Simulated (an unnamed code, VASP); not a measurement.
# Al2H in VASP and in the unnamed code

File INCAR:

```
SYSTEM = Al2H
  ALGO = Normal
  EDIFF = 1E-6
  EDIFFG = -0.04
  ENCUT = 600
  GGA = PE
  IBRION = 2
  ISIF = 3
  ISMEAR = 0
  LASPH = .True.
  LCHARG = .False.
  LREAL = .False.
  LWAVE = .False.
  NELM = 60
  NSW = 90
  PREC = Accurate
  SIGMA = 0.1
```

The input KPOINTS:

```
k-points
0
Gamma
  6 6 6
  0 0 0
```

File POSCAR:

```
Al2H
1.0
    0.0000000000      2.5703634000      2.5703634000
    2.5703634000      0.0000000000      2.5703634000
    2.5703634000      2.5703634000      0.0000000000
Al H
2 1
Direct
    0.7500000000      0.7500000000      0.7500000000
    0.2500000000      0.2500000000      0.2500000000
    0.0000000000      0.0000000000      0.0000000000
```

Input for the unnamed code:

```yaml
crystal:
  lattice:
    - [0.0, 2.5703634, 2.5703634]
    - [2.5703634, 0.0, 2.5703634]
    - [2.5703634, 2.5703634, 0.0]
  atoms:
    - { symbol: Al, position: [0.75, 0.75, 0.75] }
    - { symbol: Al, position: [0.25, 0.25, 0.25] }
    - { symbol: H, position: [0.0, 0.0, 0.0] }
basis:
  ecutwfc: 420
kpoints:
  mp_grid: { grid: [6, 6, 6] }
hamiltonian:
  xc: pbe
scf:
  occupations: { method: gaussian, width: 0.1 }
  lower_state_search: "off"
output:
  forces: true
  stress: true
  eigenvalues: true
relax:
  adjacent_minimum: "off"
  f_tol: 0.04
  max_steps: 70
  cell: { stress_tol: 0.4 }
```

Change from the starting cell: ordered vacancies on the anion sites of caesium chloride (Fm-3m, No. 225).

Alike in both runs: task relaxation of cell and atoms; functional PBE; k mesh 6 × 6 × 6; occupations gaussian, width 0.1 eV; no spin polarisation.

|  | VASP | unnamed code |
| --- | --- | --- |
| version | VASP 6.6.1 | unnamed code |
| potentials or method | VASP PAW PBE potentials, release 64 (Al, H), cutoff 600 eV | scalar-relativistic, plane waves, PAW |
| valence electrons in the cell | 7 | 7 |

```csv
,VASP,unnamed code,unnamed code less VASP
"gap on the k mesh at the Fermi level, each at its own relaxed structure (eV)",none,none,-
relaxed volume (Å³/atom),13.93,13.80,-0.130
relaxed cell length with the largest relative difference (Å),3.895,3.883,-0.0121
```

A gap of «none» marks a metal or a gap that the smearing closes.

Noted on VASP's run: the volume moved by over 15 %.

Cost of the runs:

- unnamed code: 2.3 s of wall time on 1 thread of an Intel Xeon 6975P-C (Granite Rapids), started by `dft run input.yaml --threads 1 --pin off --max-ram 2048MiB --backend cpu --events-out ev --progress --plain --runs-dir out`.

Each run was timed once on a shared host, so it is rough. The unnamed code's time covers its whole relaxation, of 5 steps. The unnamed code was a development build.
